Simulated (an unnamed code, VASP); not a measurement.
One calculation of VN2, two programs

```
CELL_PARAMETERS angstrom
-2.15075 2.15075 2.49135
2.15075 -2.15075 2.49135
2.15075 2.15075 -2.49135
ATOMIC_POSITIONS crystal
V 0.25000 0.25000 0.00000
V 0.75000 0.75000 0.00000
N 0.11510 0.61510 0.73020
N 0.61510 0.88490 0.50000
N 0.88490 0.38490 0.26980
N 0.38490 0.11510 0.50000
```

Alike in both runs: task single point; functional PBEsol; k mesh 6 × 6 × 6; occupations fermi-dirac, width 0.02 eV; collinear spin; Hubbard terms V d U = 3.25 eV.

```csv
,VASP,unnamed code
version,VASP 6.6.1,unnamed code
potentials or method,"VASP PAW PBE potentials, release 64 (V_sv, N_h)","PAW, plane waves, scalar-relativistic"
plane-wave cutoff (eV),1330,420
valence electrons in the cell,46,46
```

|  | VASP | unnamed code | unnamed code less VASP |
| --- | --- | --- | --- |
| pressure (GPa) | -4.2 | -8.9 | -4.77 |
| traceless stress, the component that is largest in VASP (GPa) | -4.37 | -5.04 | -0.669 |
| rms of the force components (eV/Å) | 0.266 | 0.223 | -0.0428 |
| net moment per atom (μB) | 0.02 | 0.01 | -0.006 |
| size of the moment on the site where the two differ most (μB) | 0.06 | 0.04 | -0.024 |

VASP's potentials were made for PBE, not for PBEsol. Site moments also hang on the region over which each program counts them. The programs project onto different local orbitals, so the same U acts differently, and such runs can settle in different states. Atom by atom the forces differ by 0.043 eV/Å (rms over components). The unnamed code's warnings: filled band counts differ across k points, seeded moment not kept.

Run times:

|  | VASP | unnamed code |
| --- | --- | --- |
| wall time | not given | 29 s |
| run on | 1 core | 2 threads |
| processor | Intel Xeon Platinum 8488C (Sapphire Rapids) | Arm Neoverse V2 |
| launch command | `mpirun -np 1 vasp_std > vasp.out` | `dft run input.yaml --threads 2 --pin off --max-ram 5120MiB --backend cpu --events-out ev --progress --plain --runs-dir out` |

Each time is that of a single run on a host shared with other jobs, which can slow it. A run may also have computed things that aren't shown. The unnamed code was a development build. These times show the scale of the cost.
